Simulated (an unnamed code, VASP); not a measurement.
## One calculation of SnSO, two programs

```
Sn O S
1.0
     3.42727    0.00000    0.00000
    -1.71363    2.96810    0.00000
     0.00000    0.00000   29.11079
Sn O S
1 1 1
Direct
  0.00000 0.00000 0.31604
  0.33333 0.66667 0.34767
  0.66667 0.33333 0.26378
```

Alike in both runs: task single point; functional HSE06; k mesh 6 × 6 × 1; no spin polarisation.

|  | VASP | unnamed code |
| --- | --- | --- |
| version | VASP 6.6.1 | unnamed code |
| potentials or method | VASP PAW PBE potentials, release 64 (Sn_d, O, S) | plane waves, PAW |
| plane-wave cutoff (eV) | 520 | 420 |
| occupations | gaussian, width 0.01 eV | fixed |
| valence electrons in the cell | 26 | 26 |

VASP gave:

```
gap on the k mesh at the Fermi level (eV) : 1.77
rms of the force components (eV/Å)        : 0.081
```

Task: Which values does the unnamed code return?

Result: gap on the k mesh at the Fermi level (eV): 1.80; rms of the force components (eV/Å): 0.075.

Atom by atom the forces differ by 0.033 eV/Å (rms over components). The unnamed code's warnings: stress exchange threshold loose, stress scf threshold loose.

Run times:

|  | VASP | unnamed code |
| --- | --- | --- |
| wall time | not given | 19 s |
| run on | 1 core | 2 threads |
| processor | Intel Xeon 8259CL | AMD EPYC 7R13 (Zen 3) |
| GPUs | none | 1 NVIDIA H100 GPU |
| launch command | `mpirun -np 1 vasp_std > vasp.out` | not recorded |

Each run was timed once on a shared host, so it is rough. A time includes anything else that the run computed. The unnamed code was a development build.
